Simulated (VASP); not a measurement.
# TiSe (P6_3/mmc) in VASP: single point with r2SCAN

Aim: the single point of TiSe with r2SCAN.

All numbers are computed with VASP 6.6.1; they aren't measurements. Logs are shortened: lines on timing, memory, paths and dates and some standing lists are left out, and cuts for length are marked.

## Step 1: The cell of the first run

Symmetry: P6_3/mmc, No. 194, hexagonal system. The conventional cell has a = 3.638 Å, b = 3.638 Å, c = 6.455 Å, α = 90.00°, β = 90.00°, γ = 120.00°. Ti (site symmetry -3m) has 6 Se at 2.65 Å and 8 Ti at 3.23 to 3.64 Å within 3.7 Å. Se (site symmetry -6m2) has 6 Ti at 2.65 Å and 6 Se at 3.64 Å within 3.7 Å.

## Step 2: Single point, r2SCAN, collinear spin (18.50 Å³/atom)

POSCAR reads:

```
TiSe
1.0
    3.6381402206      0.0000000000      0.0000000000
   -1.8190701103      3.1507218535      0.0000000000
    0.0000000000      0.0000000000      6.4550012861
Ti Se
2 2
Direct
    0.0000000000      0.0000000000      0.0000000000
    0.0000000000      0.0000000000      0.5000000000
    0.3333333333      0.6666666667      0.2500000000
    0.6666666667      0.3333333333      0.7500000000
```

INCAR.step1 reads:

```
SYSTEM = TiSe
PREC = Accurate ; ENCUT = 520
ISMEAR = 0 ; SIGMA = 0.1
LREAL = .FALSE. ; LASPH = .TRUE.
NELM = 150 ; ISPIN = 2
MAGMOM = 0.86 0.86 0 0 ; LMAXMIX = 4
NBANDS = 30 ; GGA = PE
ALGO = Normal ; EDIFF = 1E-4
LWAVE = .TRUE. ; LCHARG = .FALSE.
KPAR = 4
```

INCAR.step2 reads:

```
SYSTEM = TiSe
PREC = Accurate ; ENCUT = 520
EDIFF = 1E-7 ; ISMEAR = 0
SIGMA = 0.1 ; LREAL = .FALSE.
LASPH = .TRUE. ; NELM = 150
ALGO = Normal ; ISIF = 2
LWAVE = .FALSE. ; LCHARG = .FALSE.
ISPIN = 2 ; MAGMOM = 0.86 0.86 0 0
LORBIT = 11 ; LMAXMIX = 4
METAGGA = R2SCAN ; LMIXTAU = .TRUE.
NBANDS = 30 ; ISTART = 1
KPAR = 4
```

KPOINTS reads:

```
Automatic mesh
0
G
  15 15 8
  0 0 0
```

Potentials or basis: VASP PAW PBE potentials, release 64 (Ti_sv, Se).

Launch:

```bash
$ cat potpaw_PBE.64/Ti_sv/POTCAR potpaw_PBE.64/Se/POTCAR > POTCAR
$ cp INCAR.step1 INCAR
$ mpirun -np 4 vasp_std > vasp.out
$ cp INCAR.step2 INCAR
$ mpirun -np 4 vasp_std > vasp.out
```

OUTCAR:

```text
SYSTEM = TiSe
   PREC = Accurate
   ENCUT = 520
   EDIFF = 1E-7
   ISMEAR = 0
   LREAL = .FALSE.
   LASPH = .TRUE.
   NELM = 150
   ISIF = 2
   ISPIN = 2
   LORBIT = 11
   METAGGA = R2SCAN
   ISTART = 1

 ion  position               nearest neighbor table
   1  0.000  0.000  0.000-   3 2.65   4 2.65   3 2.65   4 2.65   4 2.65   3 2.65
   2  0.000  0.000  0.500-   3 2.65   4 2.65   3 2.65   4 2.65   4 2.65   3 2.65
   3  0.333  0.667  0.250-   1 2.65   2 2.65   1 2.65   2 2.65   1 2.65   2 2.65
   4  0.667  0.333  0.750-   1 2.65   2 2.65   1 2.65   2 2.65   1 2.65   2 2.65

  LATTYP: Found a hexagonal cell.
 ALAT       =     3.6381402206
 C/A-ratio  =     1.7742585208

  Lattice vectors:

 A1 = (   3.6381402206,   0.0000000000,   0.0000000000)
 A2 = (  -1.8190701103,   3.1507218535,   0.0000000000)
 A3 = (   0.0000000000,   0.0000000000,   6.4550012861)

Analysis of symmetry for initial positions (statically):
=====================================================================
 Subroutine PRICEL returns:
 Original cell was already a primitive cell.

 Routine SETGRP: Setting up the symmetry group for a
 hexagonal supercell.

 Subroutine GETGRP returns: Found 24 space group operations
 (whereof 12 operations were pure point group operations)
 out of a pool of 24 trial point group operations.

The static configuration has the point symmetry D_3d.
 The point group associated with its full space group is D_6h.

Analysis of symmetry for dynamics (positions and initial velocities):
=====================================================================
 Subroutine PRICEL returns:
 Original cell was already a primitive cell.

 Routine SETGRP: Setting up the symmetry group for a
 hexagonal supercell.

 Subroutine GETGRP returns: Found 24 space group operations
 (whereof 12 operations were pure point group operations)
 out of a pool of 24 trial point group operations.

The dynamic configuration has the point symmetry D_3d.
 The point group associated with its full space group is D_6h.

Analysis of structural, dynamic, and magnetic symmetry:
=====================================================================
 Subroutine PRICEL returns:
 Original cell was already a primitive cell.

 Routine SETGRP: Setting up the symmetry group for a
 hexagonal supercell.

 Subroutine GETGRP returns: Found 24 space group operations
 (whereof 12 operations were pure point group operations)
 out of a pool of 24 trial point group operations.

The overall configuration has the point symmetry D_3d.
 The point group associated with its full space group is D_6h.

 Subroutine INISYM returns: Found 24 space group operations
[... 126 lines left out ...]
   METAGGA = R2SCAN    functional components
   LHFCALC =     F    Hartree Fock is set to
   AEXX    =    0.0000 exact exchange contribution
   IVDW    =     0    specifies the selected vdW correction
   LEPSILON=     F    determine dielectric tensor
   LRPA    =     F    only Hartree local field effects (RPA)
 spin polarized calculation
 Gauss-broadening in eV      SIGMA  =   0.10
  energy-cutoff  :      520.00
  volume of cell :       73.99
 maximum number of plane-waves:      2008
 NGX is ok and might be reduce to    28

 number of electron      36.0000006 magnetization       2.2648163

 Free energy of the ion-electron system (eV)
  ---------------------------------------------------
  ext. energy  EPLUGINS =         0.00000000
  ---------------------------------------------------
  free energy    TOTEN  =       -59.36293979 eV

  energy without entropy =      -59.34683931  energy(sigma->0) =      -59.35488955

 E-fermi :   8.1160     XC(G=0): -11.4950

 val. band max:        8.1152898899   @ k =   0.4667  -0.0000   0.3750
 cond. band min:       8.1191246643   @ k =   0.2000   0.1333   0.0000
 fundamental gap:      0.0038347744
 Fermi energy:         8.1159565736

 spin component 1

 k-point     1 :       0.0000    0.0000    0.0000
  band No.  band energies     occupation
      1     -52.2253      1.00000
      2     -52.2127      1.00000
      3     -27.5444      1.00000
      4     -27.5444      1.00000
      5     -27.5283      1.00000
      6     -27.5283      1.00000
[... 781 lines left out ...]
     29      15.3350      0.00000
     30      15.4603      0.00000

 [... further k-points ...]

 spin component 2

 k-point     1 :       0.0000    0.0000    0.0000
  band No.  band energies     occupation
      1     -51.1028      1.00000
      2     -51.0892      1.00000
      3     -26.5791      1.00000
      4     -26.4091      1.00000
      5     -26.2796      1.00000
      6     -26.2795      1.00000
[... 781 lines left out ...]
     29      15.9355      0.00000
     30      16.0766      0.00000

 [... further k-points ...]
[... 5 lines left out ...]
  --------------------------------------------------------------------------------------
  -------------------------------------------------------------------------------------
  Total       -0.8093254     -0.8093254     -0.7348195      0.0000000     -0.0000000      0.0000000
  in kB      -17.5245914    -17.5245914    -15.9112904      0.0000000     -0.0000000      0.0000000
  external PRESSURE =     -16.9868244 kB  Pullay stress =       0.0000000 kB

 VOLUME and BASIS-vectors are now :
 -----------------------------------------------------------------------------
  energy-cutoff  :      520.00
  volume of cell :       73.99
      direct lattice vectors                 reciprocal lattice vectors
     3.638140221  0.000000000  0.000000000     0.274865711  0.158693792  0.000000000
    -1.819070110  3.150721853  0.000000000     0.000000000  0.317387585  0.000000000
     0.000000000  0.000000000  6.455001286     0.000000000  0.000000000  0.154918637

 POSITION                                       TOTAL-FORCE (eV/Angst)
 -----------------------------------------------------------------------------------
      0.00000      0.00000      0.00000        -0.000000      0.000000     -0.000000
      0.00000      0.00000      3.22750         0.000000      0.000000     -0.000000
     -0.00000      2.10048      1.61375         0.000000     -0.000000     -0.000000
      1.81907      1.05024      4.84125         0.000000      0.000000      0.000000
 -----------------------------------------------------------------------------------
    total drift:                               -0.000000      0.000000      0.000000

  FREE ENERGIE OF THE ION-ELECTRON SYSTEM (eV)
  ---------------------------------------------------
  free  energy   TOTEN  =       -59.3629397921 eV

  energy  without entropy=      -59.3468393097  energy(sigma->0) =      -59.35488955

 total charge

# of ion       s       p       d       tot
------------------------------------------
    1        2.124   6.086   1.983  10.193
    2        2.124   6.086   1.983  10.193
    3        1.425   2.524   0.063   4.012
    4        1.425   2.524   0.063   4.012
--------------------------------------------------
tot          7.098  17.219   4.093  28.409

 magnetization (x)

# of ion       s       p       d       tot
------------------------------------------
    1        0.012   0.010   0.905   0.927
    2        0.012   0.010   0.905   0.927
    3       -0.003  -0.045   0.020  -0.028
    4       -0.003  -0.045   0.020  -0.028
--------------------------------------------------
tot          0.018  -0.070   1.848   1.797
```

OSZICAR.step1:

```text
N       E                     dE             d eps       ncg     rms          rms(c)
DAV:   1     0.400574652537E+03    0.40057E+03   -0.16597E+04 16208   0.128E+03
DAV:   2     0.135670091284E+02   -0.38701E+03   -0.37161E+03 16440   0.395E+02
DAV:   3    -0.266155544643E+02   -0.40183E+02   -0.39191E+02 23632   0.117E+02
DAV:   4    -0.294148900186E+02   -0.27993E+01   -0.27620E+01 23970   0.260E+01
DAV:   5    -0.295219650811E+02   -0.10708E+00   -0.10705E+00 20960   0.393E+00    0.142E+01
DAV:   6    -0.268816662775E+02    0.26403E+01   -0.11878E+01 21094   0.282E+01    0.433E+00
DAV:   7    -0.268463833590E+02    0.35283E-01   -0.10796E+00 19410   0.891E+00    0.296E+00
DAV:   8    -0.268307673584E+02    0.15616E-01   -0.93045E-02 20412   0.201E+00    0.881E-01
DAV:   9    -0.268343953202E+02   -0.36280E-02   -0.86718E-03 21706   0.624E-01    0.360E-01
DAV:  10    -0.268343742389E+02    0.21081E-04   -0.19307E-03 19024   0.299E-01    0.177E-01
DAV:  11    -0.268347178851E+02   -0.34365E-03   -0.57026E-04 20292   0.162E-01    0.457E-02
DAV:  12    -0.268348059426E+02   -0.88058E-04   -0.13627E-04 13254   0.678E-02
   1 F= -.26834806E+02 E0= -.26824262E+02  d E =-.210883E-01  mag=     0.5306
```

It took 18 min on 4 MPI ranks of Oxide Virtual Turin-like, shared host; peak memory 0.52 GiB.

What came out:

* Free energy: -59.3629 eV
* Pressure: -1.7 GPa
* Net moment: 2.26 μB per cell
* Site moments: Ti +0.93; Se -0.03 μB
* Valence electrons inside the program's atomic spheres: Ti 10.19; Se 4.01

Levels at points of the mesh, in eV from the Fermi level:
Spin up:
```
           k point  band 17  band 18  band 19  band 20  band 21  band 22
(0.00, 0.00, 0.00)    -1.89    -1.09    -1.09    -0.74    -0.74     0.47
(0.00, 0.00, 0.50)    -0.65    -0.65    -0.65    -0.65    -0.05    -0.05
```
Spin down:
```tsv
k point	band 14	band 15	band 16	band 17	band 18	band 19	band 20	band 21
(0.00, 0.00, 0.00)	-2.88	-2.08	-2.08	-1.47	0.20	0.20	0.55	0.55
(0.00, 0.00, 0.50)	-3.40	-3.40	-3.40	0.33	0.33	1.09	1.09	1.09
```

Caveat: the PAW data sets were made with another functional, which shifts forces and pressure a little.
